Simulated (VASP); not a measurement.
# WS2 (R3m) in VASP: a series of runs, part 3 of 3

VASP 6.6.1. The steps go on from the part before.

## 5. Single point, PBEsol+D3(BJ)

This run uses another cell than the first one, of 19.93 Å³/atom.

File INCAR:

```
SYSTEM = WS2
ALGO = Normal
EDIFF = 1E-6
ENCUT = 520
GGA = PS
ISIF = 2
ISMEAR = 0
IVDW = 12
LASPH = .True.
LCHARG = .True.
LELF = .True.
LREAL = .False.
LVHAR = .True.
LWAVE = .False.
NBANDS = 20
NELM = 80
PREC = Accurate
SIGMA = 0.05
```

File KPOINTS:

```
k-points
0
Gamma
  12 12 12
  0 0 0
```

File POSCAR:

```
WS2
1.0
    1.6071000000      0.9278596176      6.6839666667
   -1.6071000000      0.9278596176      6.6839666667
    0.0000000000     -1.8557192352      6.6839666667
W S
1 2
Direct
    0.9993605138      0.9993605138      0.9993605138
    0.7554704513      0.7554704513      0.7554704513
    0.5764690349      0.5764690349      0.5764690349
```

Potentials or basis: VASP PAW PBE potentials, release 64 (W_sv, S).

Run with:

```console
$ cat potpaw_PBE.64/W_sv/POTCAR potpaw_PBE.64/S/POTCAR > POTCAR
$ mpirun -np 1 vasp_std > vasp.out
```

OUTCAR:

```text
SYSTEM = WS2
   EDIFF = 1E-6
   ENCUT = 520
   GGA = PS
   ISIF = 2
   ISMEAR = 0
   IVDW = 12
   LASPH = .True.
   LREAL = .False.
   NELM = 80
   PREC = Accurate
 IVDW          = 12

 ion  position               nearest neighbor table
   1  0.999  0.999  0.999-   2 2.58   2 2.58   2 2.58   3 2.58   3 2.58   3 2.58
   2  0.755  0.755  0.755-   1 2.58   1 2.58   1 2.58
   3  0.576  0.576  0.576-   1 2.58   1 2.58   1 2.58

  LATTYP: Found a trigonal (rhomboedric) cell.
 ALAT       =     6.9367935158
 COS(alpha) =     0.8926509357

  Lattice vectors:

 A1 = (   1.6071000000,   0.9278596176,   6.6839666667)
 A2 = (  -1.6071000000,   0.9278596176,   6.6839666667)
 A3 = (   0.0000000000,  -1.8557192352,   6.6839666667)

Analysis of symmetry for initial positions (statically):
=====================================================================
 Subroutine PRICEL returns:
 Original cell was already a primitive cell.

 Routine SETGRP: Setting up the symmetry group for a
 trigonal (rhombohedral) supercell.

 Subroutine GETGRP returns: Found  6 space group operations
 (whereof  6 operations were pure point group operations)
 out of a pool of 12 trial point group operations.

The static configuration has the point symmetry C_3v.

Analysis of symmetry for dynamics (positions and initial velocities):
=====================================================================
 Subroutine PRICEL returns:
 Original cell was already a primitive cell.

 Routine SETGRP: Setting up the symmetry group for a
 trigonal (rhombohedral) supercell.

 Subroutine GETGRP returns: Found  6 space group operations
 (whereof  6 operations were pure point group operations)
 out of a pool of 12 trial point group operations.

The dynamic configuration has the point symmetry C_3v.

 Subroutine INISYM returns: Found  6 space group operations
 (whereof  6 operations are pure point group operations),
 and found     1 'primitive' translations

----------------------------------------------------------------------------------------

                                     Primitive cell

  volume of cell :      59.8013

  direct lattice vectors                    reciprocal lattice vectors
     1.607100000  0.927859618  6.683966667     0.311119408  0.179624874  0.049870586
    -1.607100000  0.927859618  6.683966667    -0.311119408  0.179624874  0.049870586
     0.000000000 -1.855719235  6.683966667     0.000000000 -0.359249747  0.049870586

  length of vectors
     6.936793516  6.936793516  6.936793516     0.362694715  0.362694715  0.362694715

  position of ions in fractional coordinates (direct lattice)
     0.999360514  0.999360514  0.999360514
     0.755470451  0.755470451  0.755470451
     0.576469035  0.576469035  0.576469035

  ion indices of the primitive-cell ions
   primitive index   ion index
                 1           1
                 2           2
                 3           3

----------------------------------------------------------------------------------------

 KPOINTS: k-points

Automatic generation of k-mesh.
 Grid dimensions read from file:
 generate k-points for:   12   12   12

 Generating k-lattice:

  Cartesian coordinates                     Fractional coordinates (reciprocal lattice)
     0.025926617  0.014968739  0.004155882     0.083333333 -0.000000000 -0.000000000
    -0.025926617  0.014968739  0.004155882    -0.000000000  0.083333333 -0.000000000
     0.000000000 -0.029937479  0.004155882    -0.000000000 -0.000000000  0.083333333

  Length of vectors
     0.030224560  0.030224560  0.030224560

  Shift w.r.t. Gamma in fractional coordinates (k-lattice)
     0.000000000  0.000000000  0.000000000

 Subroutine IBZKPT returns following result:
 ===========================================

 Found    189 irreducible k-points:

 Following reciprocal coordinates:
            Coordinates               Weight
  0.000000  0.000000  0.000000      1.000000
  0.083333  0.000000  0.000000      6.000000
  0.166667  0.000000  0.000000      6.000000
  0.250000  0.000000 -0.000000      6.000000
  0.333333  0.000000  0.000000      6.000000
  0.416667  0.000000 -0.000000      6.000000
[... 16 lines left out ...]
  0.500000  0.166667  0.000000     12.000000
 -0.416667  0.166667  0.000000     12.000000
 [... further k-points ...]
   k-points           NKPTS =    189   k-points in BZ     NKDIM =    189   number of bands    NBANDS=     20
   number of dos      NEDOS =    301   number of ions     NIONS =      3
   total plane-waves  NPLWV = 157464
   dimension x,y,z NGX =    54 NGY =   54 NGZ =   54
   dimension x,y,z NGXF=   108 NGYF=  108 NGZF=  108
   ions per type =               1   2
   NGX,Y,Z   is equivalent  to a cutoff of  12.94, 12.94, 12.94 a.u.
   NGXF,Y,Z  is equivalent  to a cutoff of  25.88, 25.88, 25.88 a.u.
 SYSTEM =  WS2
   PREC   = accura    normal or accurate (medium, high low for compatibility)
   ISTART =      0    job   : 0-new  1-cont  2-samecut
   ICHARG =      2    charge: 1-file 2-atom 10-const
   ISPIN  =      1    spin polarized calculation?
   LNONCOLLINEAR =      F non collinear calculations
   LSORBIT =      F    spin-orbit coupling
   LASPH  =      T    aspherical Exc in radial PAW
   ENCUT  =  520.0 eV  38.22 Ry    6.18 a.u.  12.90 12.90 12.90*2*pi/ulx,y,z
   NELM   =     80;   NELMIN=  2; NELMDL= -5     # of ELM steps
   EDIFF  = 0.1E-05   stopping-criterion for ELM
   LREAL  =      F    real-space projection
   EDIFFG = 0.1E-04   stopping-criterion for IOM
   NSW    =      0    number of steps for IOM
   IBRION =     -1    ionic relax: 0-MD 1-quasi-New 2-CG
   NFREE  =      0    steps in history (QN), initial steepest desc. (CG)
   ISIF   =      2    stress and relaxation
   ISYM   =      2    0-nonsym 1-usesym 2-fastsym
   POTIM  = 0.5000    time-step for ionic-motion
   TEBEG  =    0.0;   TEEND  =   0.0 temperature during run
   PSTRESS=    0.0 pullay stress
   NELECT =      26.0000    total number of electrons
   NUPDOWN=      -1.0000    fix difference up-down
   EMIN   =  10.00;   EMAX   =-10.00  energy-range for DOS
   EFERMI =   0.00;   METHOD = LEGACY
   ISMEAR =     0;   SIGMA  =   0.05  broadening in eV -4-tet -1-fermi 0-gaus
   EFERMI_NEDOS =   21; number of points for ismear=-14 and -15
   IALGO  =     38    algorithm
   IMIX   =      4    mixing-type and parameters
     AMIX     =   0.40;   BMIX     =  1.00
     AMIX_MAG =   1.60;   BMIX_MAG =  1.00
  volume/ion in A,a.u.               =      19.93       134.52
  Fermi-wavevector in a.u.,A,eV,Ry     =   1.240211  2.343660 20.927451  1.538124
  Thomas-Fermi vector in A             =   2.374662
   LORBIT       =      0    0 simple, 1 ext, 2 COOP (PROOUT), +10 PAW based schemes
   GGA     = PS    functional components
   LHFCALC =     F    Hartree Fock is set to
   AEXX    =    0.0000 exact exchange contribution
   IVDW    =    12    specifies the selected vdW correction
   LEPSILON=     F    determine dielectric tensor
   LRPA    =     F    only Hartree local field effects (RPA)
 non-spin polarized calculation
 Gauss-broadening in eV      SIGMA  =   0.05
  energy-cutoff  :      520.00
  volume of cell :       59.80
 maximum number of plane-waves:      1636
 NGX is ok and might be reduce to    54

 number of electron      26.0000001 magnetization

 Free energy of the ion-electron system (eV)
  ---------------------------------------------------
  ext. energy  EPLUGINS =         0.00000000
  ---------------------------------------------------
  free energy    TOTEN  =       -24.22550758 eV

  energy without entropy =      -24.22550758  energy(sigma->0) =      -24.22550758

 E-fermi :   5.8634     XC(G=0): -10.6529

 val. band max:        5.4741807915   @ k =  -0.1667   0.5000   0.1667
 cond. band min:       6.3760863234   @ k =  -0.1667   0.1667   0.0000
 fundamental gap:      0.9019055320
 Fermi energy:         5.8633992729

 k-point     1 :       0.0000    0.0000    0.0000
  band No.  band energies     occupation
      1     -68.8688      2.00000
      2     -33.0132      2.00000
      3     -32.8320      2.00000
      4     -32.8320      2.00000
      5      -8.5689      2.00000
      6      -7.3306      2.00000
[... 12 lines left out ...]
     19      13.6288      0.00000
[... 513 lines left out ...]
      4     -32.9381      2.00000
      5      -6.4147      2.00000
      6      -6.3145      2.00000
[... 12 lines left out ...]
     19      12.9286      0.00000
     20      14.1628      0.00000

 [... further k-points ...]

------------------------ aborting loop because EDIFF is reached ----------------------------------------

 Edisp (eV)   -1.02243

 E8    (eV) :    -0.6619

  FORCE on cell =-STRESS in cart. coord.  units (eV):
  Direction    XX          YY          ZZ          XY          YZ          ZX
  --------------------------------------------------------------------------------------
  -------------------------------------------------------------------------------------
  Total      -6.67261    -6.67261   -14.01501     0.00000     0.00000     0.00000
  in kB    -178.77044  -178.77044  -375.48562     0.00000     0.00000     0.00000
  external pressure =     -244.34 kB  Pullay stress =        0.00 kB

 VOLUME and BASIS-vectors are now :
 -----------------------------------------------------------------------------
  energy-cutoff  :      520.00
  volume of cell :       59.80
      direct lattice vectors                 reciprocal lattice vectors
     1.607100000  0.927859618  6.683966667     0.311119408  0.179624874  0.049870586
    -1.607100000  0.927859618  6.683966667    -0.311119408  0.179624874  0.049870586
     0.000000000 -1.855719235  6.683966667     0.000000000 -0.359249747  0.049870586

 POSITION                                       TOTAL-FORCE (eV/Angst)
 -----------------------------------------------------------------------------------
      0.00000      0.00000     20.03908         0.000000     -0.000000     -0.003586
      0.00000      0.00000     15.14862         0.000000      0.000000     -3.550448
      0.00000      0.00000     11.55930         0.000000     -0.000000      3.554034
 -----------------------------------------------------------------------------------
    total drift:                                0.000000      0.000000      0.000206

  FREE ENERGIE OF THE ION-ELECTRON SYSTEM (eV)
  ---------------------------------------------------
  free  energy   TOTEN  =       -25.2479328002 eV

  energy  without entropy=      -25.2479328002  energy(sigma->0) =      -25.24793280
```

stdout:

```text
POSCAR found type information on POSCAR W S
 POSCAR found :  2 types and       3 ions
 scaLAPACK will be used
 -----------------------------------------------------------------------------
|                                                                             |
|                                                                             |
|     You enforced a specific xc type in the INCAR file but a different       |
|     I HOPE YOU KNOW WHAT YOU ARE DOING!                                     |
|                                                                             |
 -----------------------------------------------------------------------------

 LDA part: xc-table for (Slater+PW92), standard interpolation
 POSCAR, INCAR and KPOINTS ok, starting setup
 FFT: planning ... GRIDC
 FFT: planning ... GRID_SOFT
 FFT: planning ... GRID
 WAVECAR not read
 entering main loop
```

Wall time 18 min (1 thread of Intel Xeon Platinum 8259CL at 2.50GHz (Skylake/Cascade Lake), shared host); peak memory 0.49 GiB.

Results:

* Free energy: -25.2479 eV
* Pressure: -24.4 GPa
* Largest force: 3.554 eV/Å
* Band gap on the k mesh: 0.90 eV (least direct gap 1.63 eV)
* Dispersion energy per atom: -0.341 eV

Forces in eV/Å, atoms in the order of the input:
```
W    0.000  0.000 -0.004
S    0.000  0.000 -3.550
S    0.000  0.000  3.554
```

Caveat: the stress differs along the axes, from -38 to -18 GPa; the PAW data sets were made with another functional, which shifts forces and pressure a little; spin-orbit coupling is left out, which moves the levels of the heavy elements. A k mesh can miss the band edges.

## 6. Single point, PBEsol+D3(BJ)

This run uses another cell than the first one, of 17.42 Å³/atom.

File INCAR:

```
PREC = Accurate ; ENCUT = 520
EDIFF = 1E-6 ; ISMEAR = 0
SIGMA = 0.05 ; LREAL = F
LASPH = T ; NELM = 80
ALGO = Normal ; ISIF = 2
LWAVE = F ; LCHARG = F
GGA = PS ; IVDW = 12
NBANDS = 20
```

File KPOINTS:

```
regular mesh
0
Gamma
  12 12 12
```

File POSCAR:

```
WS2
1.0
    1.6071000000      0.9278596176      5.8426271004
   -1.6071000000      0.9278596176      5.8426271004
    0.0000000000     -1.8557192352      5.8426271004
W S
1 2
Direct
    0.9993605138      0.9993605138      0.9993605138
    0.7554704513      0.7554704513      0.7554704513
    0.5764690349      0.5764690349      0.5764690349
```

Potentials or basis: VASP PAW PBE potentials, release 64 (W_sv, S).

Run with:

```console
$ cat potpaw_PBE.64/W_sv/POTCAR potpaw_PBE.64/S/POTCAR > POTCAR
$ mpirun -np 1 vasp_std > vasp.out
```

OUTCAR:

```text
PREC = Accurate
   ENCUT = 520
   EDIFF = 1E-6
   ISMEAR = 0
   LREAL = F
   LASPH = T
   NELM = 80
   ISIF = 2
   GGA = PS
   IVDW = 12
 IVDW          = 12

 ion  position               nearest neighbor table
   1  0.999  0.999  0.999-   2 2.43   2 2.43   2 2.43   3 2.43   3 2.43   3 2.43
   2  0.755  0.755  0.755-   1 2.43   1 2.43   1 2.43
   3  0.576  0.576  0.576-   1 2.43   1 2.43   1 2.43

  LATTYP: Found a trigonal (rhomboedric) cell.
 ALAT       =     6.1302516518
 COS(alpha) =     0.8625454274
[... 746 lines left out ...]

 Edisp (eV)   -1.18074

 E8    (eV) :    -0.7663

  FORCE on cell =-STRESS in cart. coord.  units (eV):
  Direction    XX          YY          ZZ          XY          YZ          ZX
  --------------------------------------------------------------------------------------
  -------------------------------------------------------------------------------------
  Total      -3.54865    -3.54865    -2.09002     0.00000     0.00000     0.00000
  in kB    -108.76514  -108.76514   -64.05839     0.00000     0.00000     0.00000
  external pressure =      -93.86 kB  Pullay stress =        0.00 kB

 VOLUME and BASIS-vectors are now :
 -----------------------------------------------------------------------------
  energy-cutoff  :      520.00
  volume of cell :       52.27
      direct lattice vectors                 reciprocal lattice vectors
     1.607100000  0.927859618  5.842627100     0.311119408  0.179624874  0.057051961
    -1.607100000  0.927859618  5.842627100    -0.311119408  0.179624874  0.057051961
     0.000000000 -1.855719235  5.842627100     0.000000000 -0.359249747  0.057051961

 POSITION                                       TOTAL-FORCE (eV/Angst)
 -----------------------------------------------------------------------------------
      0.00000      0.00000     17.51667         0.000000     -0.000000      0.000966
      0.00000      0.00000     13.24180         0.000000     -0.000000     -0.618167
      0.00000      0.00000     10.10428         0.000000      0.000000      0.617201
 -----------------------------------------------------------------------------------
    total drift:                                0.000000      0.000000      0.000092

  FREE ENERGIE OF THE ION-ELECTRON SYSTEM (eV)
  ---------------------------------------------------
  free  energy   TOTEN  =       -26.3659882923 eV

  energy  without entropy=      -26.3659882923  energy(sigma->0) =      -26.36598829
```

OSZICAR:

```text
N       E                     dE             d eps       ncg     rms          rms(c)
DAV:   1     0.195482330725E+03    0.19548E+03   -0.13013E+04  7560   0.130E+03
DAV:   2    -0.165025343835E+02   -0.21198E+03   -0.20541E+03  8876   0.344E+02
DAV:   3    -0.264122572876E+02   -0.99097E+01   -0.98012E+01  9464   0.697E+01
DAV:   4    -0.265480228880E+02   -0.13577E+00   -0.13565E+00  9104   0.880E+00
DAV:   5    -0.265501475180E+02   -0.21246E-02   -0.21245E-02  9392   0.116E+00    0.258E+01
DAV:   6    -0.253904450310E+02    0.11597E+01   -0.63652E+00  8336   0.169E+01    0.104E+01
DAV:   7    -0.252438198630E+02    0.14663E+00   -0.14734E+00  7944   0.679E+00    0.542E+00
DAV:   8    -0.251868779088E+02    0.56942E-01   -0.26855E-01  8860   0.344E+00    0.119E+00
DAV:   9    -0.251856526533E+02    0.12253E-02   -0.10517E-02  9360   0.712E-01    0.514E-01
DAV:  10    -0.251852848621E+02    0.36779E-03   -0.38887E-03  8924   0.445E-01    0.652E-02
DAV:  11    -0.251852486197E+02    0.36242E-04   -0.61597E-04  8496   0.159E-01    0.527E-02
DAV:  12    -0.251852498598E+02   -0.12401E-05   -0.50575E-05  8880   0.550E-02    0.121E-02
DAV:  13    -0.251852529573E+02   -0.30975E-05   -0.63071E-06  8564   0.181E-02    0.672E-03
DAV:  14    -0.251852527231E+02    0.23419E-06   -0.70378E-07  5168   0.501E-03
   1 F= -.26365988E+02 E0= -.26365988E+02  d E =-.394826E-26
```

stdout:

```text
POSCAR found type information on POSCAR W S
 POSCAR found :  2 types and       3 ions
 scaLAPACK will be used
 -----------------------------------------------------------------------------
|                                                                             |
|                                                                             |
|     You enforced a specific xc type in the INCAR file but a different       |
|     I HOPE YOU KNOW WHAT YOU ARE DOING!                                     |
|                                                                             |
 -----------------------------------------------------------------------------

 LDA part: xc-table for (Slater+PW92), standard interpolation
 POSCAR, INCAR and KPOINTS ok, starting setup
 FFT: planning ... GRIDC
 FFT: planning ... GRID_SOFT
 FFT: planning ... GRID
 WAVECAR not read
 entering main loop
```

Run time: 17 min. Hardware: 1 thread of Oxide Virtual Turin-like, shared host; peak memory 0.41 GiB.

What came out:

| Item | Value |
| --- | --- |
| Free energy | -26.3660 eV |
| Pressure | -9.4 GPa |
| Largest force | 0.618 eV/Å |
| Band gap on the k mesh | 0.76 eV (least direct gap 1.70 eV) |
| Dispersion energy per atom | -0.394 eV |

Forces in eV/Å, atoms in the order of the input:
```
W    0.000  0.000  0.001
S    0.000  0.000 -0.618
S    0.000  0.000  0.617
```

Stress tensor (GPa, compression positive):
```
-10.88   0.00   0.00
  0.00 -10.88   0.00
  0.00   0.00  -6.41
```

Levels at points of the mesh, in eV from the valence-band top:
| k point | band 10 | band 11 | band 12 | band 13 | band 14 | band 15 | band 16 | band 17 |
| --- | --- | --- | --- | --- | --- | --- | --- | --- |
| (0.00, 0.00, 0.00) | -2.61 | -2.61 | -1.36 | -1.10 | 1.75 | 1.75 | 2.19 | 2.19 |
| (0.50, 0.00, 0.00) | -4.40 | -2.61 | -2.06 | -1.92 | 1.85 | 2.16 | 3.22 | 3.25 |
| (0.50, 0.50, 0.00) | -4.22 | -3.42 | -2.46 | -1.78 | 1.77 | 2.28 | 2.77 | 4.09 |
| (0.50, 0.50, 0.50) | -3.79 | -2.53 | -2.53 | 0.00 | 1.84 | 1.84 | 1.99 | 1.99 |

Caveat: the cell stands under tension; the PAW data sets were made with another functional, which shifts forces and pressure a little; spin-orbit coupling is left out, which moves the levels of the heavy elements. A k mesh can miss the band edges.

## 7. Overview

| cell | gap on the mesh (eV) | pressure (GPa) | largest force (eV/Å) |
| --- | --- | --- | --- |
| a = 6.532 Å, angles 28.5°, 3 atoms | 0.94 | -18.7 | 2.31 |
| a = 6.923 Å, angles 26.1°, 3 atoms | 0.84 | -19.6 | 3.29 |
| a = 6.930 Å, angles 26.4°, 3 atoms | 0.87 | -22.2 | 3.43 |
| a = 6.937 Å, angles 26.8°, 3 atoms | 0.90 | -24.4 | 3.55 |
| a = 6.130 Å, angles 30.4°, 3 atoms | 0.76 | -9.4 | 0.62 |

Alike in all rows: task single point; level PBEsol+D3(BJ); potentials or basis VASP PAW PBE potentials, release 64 (W_sv, S); no spin polarisation; k mesh 12 × 12 × 12; cutoff (eV) 520; smearing gaussian 0.05 eV.

Caveats: the PAW data sets were made with another functional, which shifts forces and pressure a little; spin-orbit coupling is left out, which moves the levels of the heavy elements; the stress differs along the axes, from -25 to -16 GPa (at least some runs); the stress differs along the axes, from -37 to -11 GPa (at least some runs); the stress differs along the axes, from -37 to -15 GPa (at least some runs); the stress differs along the axes, from -38 to -18 GPa (at least some runs); the cell stands under tension (at least some runs).

Total energies depend on the potentials used, so only differences within one code and one set of settings carry meaning.
